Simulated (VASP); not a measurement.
A run of VASP 6.6.1 is set up as follows.

Contents of INCAR:

```
SYSTEM = WS2
PREC = Accurate
ENCUT = 500
EDIFF = 1E-6
ISMEAR = 0
SIGMA = 0.01
LREAL = .FALSE.
LASPH = .TRUE.
NELM = 120
ALGO = Normal
ISIF = 2
LWAVE = .FALSE.
LCHARG = .FALSE.
GGA = PE
NBANDS = 122
GGA_COMPAT = .FALSE.
```

KPOINTS

```
Automatic mesh
0
G
  2 2 1
  0 0 0
```

POSCAR

```
WS2
1.0
    6.2541663100     -0.0000000550      0.0000000000
   -3.1270831050      5.4162669300      0.0000000000
    0.0000000000      0.0000000000     12.1647637100
W S
8 16
Direct
    0.1666666667      0.3333333333      0.2500000000
    0.3333333333      0.1666666667      0.7500000000
    0.1666666667      0.8333333333      0.2500000000
    0.3333333333      0.6666666667      0.7500000000
    0.6666666667      0.3333333333      0.2500000000
    0.8333333333      0.1666666667      0.7500000000
    0.6666666667      0.8333333333      0.2500000000
    0.8333333333      0.6666666667      0.7500000000
    0.1666666667      0.3333333333      0.6202338813
    0.3333333333      0.1666666667      0.1202338813
    0.1666666667      0.3333333333      0.8797661187
    0.3333333333      0.1666666667      0.3797661187
    0.1666666667      0.8333333333      0.6202338813
    0.3333333333      0.6666666667      0.1202338813
    0.1666666667      0.8333333333      0.8797661187
    0.3333333333      0.6666666667      0.3797661187
    0.6666666667      0.3333333333      0.6202338813
    0.8333333333      0.1666666667      0.1202338813
    0.6666666667      0.3333333333      0.8797661187
    0.8333333333      0.1666666667      0.3797661187
    0.6666666667      0.8333333333      0.6202338813
    0.8333333333      0.6666666667      0.1202338813
    0.6666666667      0.8333333333      0.8797661187
    0.8333333333      0.6666666667      0.3797661187
```

Potentials or basis: VASP PAW PBE potentials, release 64 (W_sv, S).

Run with:

```console
$ cat potpaw_PBE.64/W_sv/POTCAR potpaw_PBE.64/S/POTCAR > POTCAR
$ mpirun -np 1 vasp_std > vasp.out
```

Problem. What does it give for the band gap on the k mesh?

Solution. 1.33 eV.

Problem. What does it give for the largest force?

Solution. 0.003 eV/Å.

Stress tensor (GPa, compression positive):
```
7.07 0.00 0.00
0.00 7.07 0.00
0.00 0.00 5.37
```

Caveat: the k points lie up to 0.58 Å⁻¹ apart; spin-orbit coupling is left out, which moves the levels of the heavy elements; this functional lacks dispersion, which binds layers or chains, so the pressure and a relaxed spacing across them are unreliable. A k mesh can miss the band edges.

The PBE single point behind this (24 atoms in its input) took 3.2 min on one MPI rank of Intel Xeon (Emerald Rapids). The host was shared with other jobs, which can slow a run.
